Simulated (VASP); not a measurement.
Wanted: the native input for a VASP 6.6.1 run.

| Item | Value |
| --- | --- |
| Task | single point |
| Functional | PBE |
| Dispersion | D3(BJ) |
| Potentials or basis | VASP PAW PBE potentials, release 64 (S, Pt) |
| Cutoff | 400 eV |
| k mesh | 12 × 12 × 1 |
| Occupations | gaussian, width 0.04 eV |
| Spin | no spin polarisation |
| Dipole correction | yes |
| Further INCAR settings | ALGO = Normal; EDIFF = 1e-06; NBANDS = 18; NELMDL = -8 |

The structure of PtS2 lies in POSCAR:

```
PtS2
1.0
    3.5796551128      0.0000000000      0.0000000000
   -1.7898275564      3.1000722645      0.0000000000
    0.0000000000      0.0000000000     23.5400000000
S Pt
2 1
Direct
    0.6666666667      0.3333333333      0.5829296965
    0.3333333333      0.6666666667      0.6864357343
    0.0000000000      0.0000000000      0.6345811330
```

The input as run:

INCAR

```
SYSTEM = PtS2
PREC = Accurate ; ENCUT = 400
EDIFF = 1E-6 ; ISMEAR = 0
SIGMA = 0.04 ; LREAL = .False.
LASPH = .True. ; NELM = 120
ALGO = Normal ; ISIF = 2
LWAVE = .False. ; LCHARG = .False.
LDIPOL = .True. ; IDIPOL = 3
DIPOL = 0.5 0.5 0.635 ; GGA = PE
IVDW = 12 ; NBANDS = 18
GGA_COMPAT = .False. ; NELMDL = -8
```

KPOINTS

```
regular mesh
0
Gamma
  12 12 1
  0 0 0
```

Potentials or basis: VASP PAW PBE potentials, release 64 (S, Pt).

Launch:

```console
$ cat potpaw_PBE.64/S/POTCAR potpaw_PBE.64/Pt/POTCAR > POTCAR
$ mpirun -np 1 vasp_std > vasp.out
```

It gave:

```
Largest force              : 0.044 eV/Å
Band gap on the k mesh     : 1.76 eV (least direct gap 1.90 eV)
Dispersion energy per atom : -0.271 eV
```

Caveat: spin-orbit coupling is left out, which moves the levels of the heavy elements.

It took 63 s on 1 thread of Intel(R) Xeon(R) Processor (Emerald Rapids), on a shared host, peak memory 0.3 GiB.
